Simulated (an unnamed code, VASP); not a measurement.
**One calculation of CeTi, two programs**

File INCAR:

```
PREC     = Accurate       # precision mode
ENCUT    = 500            # plane-wave cutoff, eV
EDIFF    = 1E-6           # SCF threshold, eV
ISMEAR   = -1             # smearing method
SIGMA    = 0.1            # smearing width, eV
LREAL    = F              # projectors in reciprocal space
LASPH    = T              # aspherical terms in the spheres
NELM     = 200            # most SCF steps
ALGO     = Normal         # electronic algorithm
ISIF     = 2              # what is computed and relaxed
LWAVE    = F              # write WAVECAR
LCHARG   = F              # write CHGCAR
GGA      = RE             # functional
NBANDS   = 19             # bands
GGA_COMPAT= F            
LMAXMIX  = 6              # l up to which the mixer works
```

KPOINTS

```
regular mesh
0
Gamma
  5 5 5
```

Contents of POSCAR:

```
CeTi
1.0
    3.6287140000      0.0000000000      0.0000000000
    0.0000000000      3.6287140000      0.0000000000
    0.0000000000      0.0000000000      3.6287140000
Ce Ti
1 1
Direct
    0.0000000000      0.0000000000      0.0000000000
    0.5000000000      0.5000000000      0.5000000000
```

Input for the unnamed code:

```yaml
crystal:
  lattice:
    - [3.628714, 0.0, 0.0]
    - [0.0, 3.628714, 0.0]
    - [0.0, 0.0, 3.628714]
  atoms:
    - { symbol: Ce, position: [0.0, 0.0, 0.0] }
    - { symbol: Ti, position: [0.5, 0.5, 0.5] }
  symmetry: { tolerance: 0.0003 }
kpoints:
  mp_grid: { grid: [5, 5, 5], shift: [0, 0, 0] }
magnetization:
  spin_polarized: false
scf:
  occupations: { method: fermi_dirac }
  initial_density: { chi_scale: 0.0 }
hamiltonian:
  pseudopotentials: { kind: paw }
  xc: revpbe
basis:
  ecutwfc: 420
output:
  forces: true
  stress: true
  eigenvalues: true
```

Alike in both runs: task single point; functional revPBE; k mesh 5 × 5 × 5; no spin polarisation.

|  | VASP | unnamed code |
| --- | --- | --- |
| version | VASP 6.6.1 | unnamed code |
| potentials or method | VASP PAW PBE potentials, release 64 (Ce, Ti_sv), cutoff 500 eV | PAW plane waves |
| occupations | fermi-dirac, width 0.1 eV | fermi-dirac |
| valence electrons in the cell | 24 | 24 |

VASP gave:

| Item | Value |
| --- | --- |
| gap on the k mesh at the Fermi level (eV) | none |
| pressure (GPa) | -0.4 |

Problem. Estimate the unnamed code's values.

Solution. gap on the k mesh at the Fermi level (eV): none; pressure (GPa): -0.2.

VASP's potentials were made for PBE, not for revPBE. A gap of «none» marks a metal or a gap that the smearing closes.

Neither program's run includes spin-orbit coupling.

Run times:

- unnamed code: 1.6 s of wall time on 1 thread of an Arm Neoverse V2, started by `dft run input.yaml --threads 1 --pin off --max-ram 2560MiB --backend cpu --events-out ev --progress --plain --runs-dir out`.

Each time is that of a single run on a shared host, so it is rough. A time includes anything else that the run computed. The unnamed code was a development build.
